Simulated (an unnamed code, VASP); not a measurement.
SiO2: VASP beside the unnamed code

```xyz
12
Lattice="4.9780 0.0000 0.0000 0.0000 4.9780 0.0000 0.0000 0.0000 6.9480" Properties=species:S:1:pos:R:3 pbc="T T T"
Si    1.5149    1.5149    0.0000
Si    0.9741    4.0039    1.7370
Si    3.4631    3.4631    3.4740
Si    4.0039    0.9741    5.2110
O     1.1790    0.5721    1.2809
O     1.9169    3.6680    3.0179
O     3.7990    4.4059    4.7549
O     3.0611    1.3100    6.4919
O     3.6680    1.9169    3.9301
O     4.4059    3.7990    2.1931
O     1.3100    3.0611    0.4561
O     0.5721    1.1790    5.6671
```

Alike in both runs: functional PBE; k mesh 5 × 5 × 4; occupations fermi-dirac, width 0.02 eV; no spin polarisation.

The unnamed code relaxed the structure, and its values are those at the end. VASP's run is a single point on that final structure, the one shown.

|  | VASP | unnamed code |
| --- | --- | --- |
| version | VASP 6.6.1 | unnamed code |
| potentials or method | VASP PAW PBE potentials, release 64 (Si, O) | plane-wave PAW, scalar-relativistic |
| plane-wave cutoff (eV) | 520 | 420 |
| valence electrons in the cell | 64 | 64 |

```csv
,VASP,unnamed code,unnamed code less VASP
gap on the k mesh at the Fermi level (eV),5.62,5.62,0.000
pressure (GPa),1.3,1.2,-0.12
rms of the force components (eV/Å),0.013,0.006,-0.0070
```

The unnamed code's warnings: stress scf threshold loose.

How long it took:

- unnamed code: 29 s of wall time on 1 thread of an Intel Xeon Platinum 8488C (Sapphire Rapids), started by `dft run input.yaml --threads 1 --pin off --max-ram 3072MiB --backend cpu --events-out ev --progress --plain --runs-dir out`.

Each time is that of a single run on a shared host, so it is rough. The unnamed code's time covers its whole relaxation, of 5 steps. The unnamed code was a development build. These times show the scale of the cost.
